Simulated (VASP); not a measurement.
Wanted: the native input for a VASP 6.6.1 run.

- Task: single point
- Functional: LDA
- Potentials or basis: VASP PAW LDA potentials, release 64 (B, As)
- Cutoff: 520 eV
- k mesh: 3 × 3 × 3
- Occupations: gaussian, width 0.1 eV
- Spin: no spin polarisation
- Dipole correction: no
- Further INCAR settings: LREAL = Auto; ALGO = Normal; EDIFF = 1e-07; NBANDS = 44

The structure of B7As8 (a cell with a defect) lies in POSCAR:

```
B7As8
1.0
    0.0000000000      4.7318640000      4.7318640000
    4.7318640000      0.0000000000      4.7318640000
    4.7318640000      4.7318640000      0.0000000000
B As
7 8
Direct
    0.0093678728      0.0343242113     -0.0215588402
   -0.0037233741     -0.0366042853      0.5207321047
   -0.0380689301      0.4588398990      0.2895220573
    0.5037180908      0.0007746419      0.0082465388
    0.5039585880      0.0008192332      0.4876620503
    0.5373535672      0.5063340789     -0.0218085304
    0.4664354259      0.4932400847      0.5205673705
    0.1240289239      0.1336680429      0.1460094796
    0.1242212371      0.1340353400      0.5968242113
    0.1705848900      0.6675526811      0.0797001985
    0.0989555068      0.5959216072      0.6542423874
    0.6370804402      0.1340452726      0.1146243848
    0.6187031157      0.1156675255      0.6331515445
    0.6365110029      0.6211420066      0.1457373881
    0.6372527824      0.6210331700      0.5965284505
```

These files were run (other wordings do the same):

INCAR

```
SYSTEM = B7As8
PREC     = Accurate       ! precision mode
ENCUT    = 520            ! plane-wave cutoff, eV
EDIFF    = 1E-7           ! SCF threshold, eV
ISMEAR   = 0              ! smearing method
SIGMA    = 0.1            ! smearing width, eV
LREAL    = Auto         
LASPH    = .True.         ! aspherical terms in the spheres
NELM     = 100            ! most SCF steps
ALGO     = Normal         ! electronic algorithm
ISIF     = 2              ! what is computed and relaxed
LWAVE    = .False.        ! write WAVECAR
LCHARG   = .False.        ! write CHGCAR
NBANDS   = 44             ! bands
```

KPOINTS

```
Automatic mesh
0
Gamma
  3 3 3
  0 0 0
```

Potentials or basis: VASP PAW LDA potentials, release 64 (B, As).

Run with:

```console
$ cat potpaw_LDA.64/B/POTCAR potpaw_LDA.64/As/POTCAR > POTCAR
$ mpirun -np 1 vasp_std > vasp.out
```

It gave:

- Pressure: -1.9 GPa
- Largest force: 0.072 eV/Å
- Band gap on the k mesh: zero (an odd number of electrons rules out a gap without spin polarisation)

Caveat: the k points lie up to 0.38 Å⁻¹ apart, too coarse for converged energies and pressures of a metal; an odd number of electrons without spin polarisation forces a metal; a magnetic or distorted state may lie lower.

It took 110 s on 1 thread of Intel(R) Xeon(R) 6975P-C (Granite Rapids), on a shared host, peak memory 0.3 GiB.
